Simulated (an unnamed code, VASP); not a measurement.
## CsI: VASP and the unnamed code over several settings

```
CELL_PARAMETERS angstrom
4.53605 0.00000 0.00000
0.00000 4.53605 0.00000
0.00000 0.00000 4.53605
ATOMIC_POSITIONS crystal
Cs 0.00000 0.00000 0.00000
I 0.50000 0.50000 0.50000
```

Single points on this cell with VASP 6.6.1 and the unnamed code. Each row is one pair of runs. Alike in all rows: spin: off; k mesh: 6 × 6 × 6; smearing: fermi-dirac, width 0.05 eV; VASP's potentials, cutoff: VASP PAW PBE potentials, release 64 (Cs_sv, I), 500 eV.

```tsv
level	unnamed code's potentials, cutoff	gap on the k mesh at the Fermi level (eV), VASP	gap on the k mesh at the Fermi level (eV), the unnamed code	least direct gap on the mesh (eV), VASP	least direct gap on the mesh (eV), the unnamed code
PBE+D3(BJ)	unnamed-code PAW, 420 eV	3.94	3.96	4.03	4.04
BLYP	unnamed-code PAW, 420 eV	4.04	?	4.12	?
PBEsol	PseudoDojo stringent (PBEsol files), 1034 eV	3.77	3.78	3.85	3.86
```

Fill in what the unnamed code gave in row 2.

gap on the k mesh at the Fermi level (eV): 4.04; least direct gap on the mesh (eV): 4.11.

VASP's potentials hold 16 valence electrons a cell and the unnamed code's 26, so a difference there can come from the potentials and not from the codes.

Neither program's run includes spin-orbit coupling.

Wall times: PBE+D3(BJ) single point in the unnamed code, 0.96 s on 2 threads. Between them, the runs used 1 to 2 threads of Arm Neoverse V2 or Intel Xeon 8259CL. The hosts were shared with other jobs. The unnamed code was a development build.
